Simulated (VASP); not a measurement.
Input of a VASP 6.6.1 run:

Contents of INCAR:

```
SYSTEM = Si2Ni
ALGO = Normal
EDIFF = 1E-8
ENCUT = 600
IBRION = 6
ISIF = 3
ISMEAR = -1
ISPIN = 2
LASPH = .TRUE.
LCHARG = .FALSE.
LMAXMIX = 4
LORBIT = 11
LREAL = .FALSE.
LWAVE = .FALSE.
MAGMOM = 1 0 0
NBANDS = 20
NELM = 150
NFREE = 2
NSW = 1
POTIM = 0.015
PREC = Accurate
SIGMA = 0.05
```

The input KPOINTS:

```
k-points
0
G
  7 7 7
  0 0 0
```

Contents of POSCAR:

```
Si2Ni
1.0
    0.0000000000      2.7030000000      2.7030000000
    2.7030000000      0.0000000000      2.7030000000
    2.7030000000      2.7030000000      0.0000000000
Ni Si
1 2
Direct
    0.0000000000      0.0000000000      0.0000000000
    0.7500000000      0.7500000000      0.7500000000
    0.2500000000      0.2500000000      0.2500000000
```

Potentials or basis: VASP PAW LDA potentials, release 64 (Ni, Si).

Command:

```sh
$ cat potpaw_LDA.64/Ni/POTCAR potpaw_LDA.64/Si/POTCAR > POTCAR
$ mpirun -np 1 vasp_std > vasp.out
```

**Question.** What does it give for the elastic constants C11, C12, C44?

**Answer.** 183, 134, 92 GPa.

**Question.** Predict the Voigt bulk modulus.

**Answer.** 150 GPa.

**Question.** Predict the net moment.

**Answer.** 0.00 μB per cell.

**Question.** Estimate the highest phonon frequency at Γ.

**Answer.** 324 cm⁻¹.

Clamped-ion elastic tensor (GPa):
```
183 134 134   0   0   0
134 183 134   0   0   0
134 134 183   0   0   0
  0   0   0 123   0   0
  0   0   0   0 123   0
  0   0   0   0   0 123
```

On the elastic constants: the cell is under a tension of 5.0 GPa (a pressure of −5.0 GPa), the mean of the first three numbers on the first "in kB" line of OUTCAR. By the convention of its IBRION = 6 tables, VASP leaves the pressure out of the nine constants of the upper-left block (C11, C12, …, C33). The slopes of stress against strain, which give the moduli and decide stability, include it. So 5.0 GPa was taken from those nine, and the others, such as C44, are unchanged. That makes C11 183 GPa in place of 188, and the Voigt bulk modulus 150 GPa in place of 155.

Caveat: the cell is under stress, which shifts elastic constants; the moments typed at the start vanished in this run.

The LDA elastic-constant run behind this (3 atoms in its input) took 17 min on one MPI rank of Intel Xeon 8259CL. The host was shared, so the time is rough.
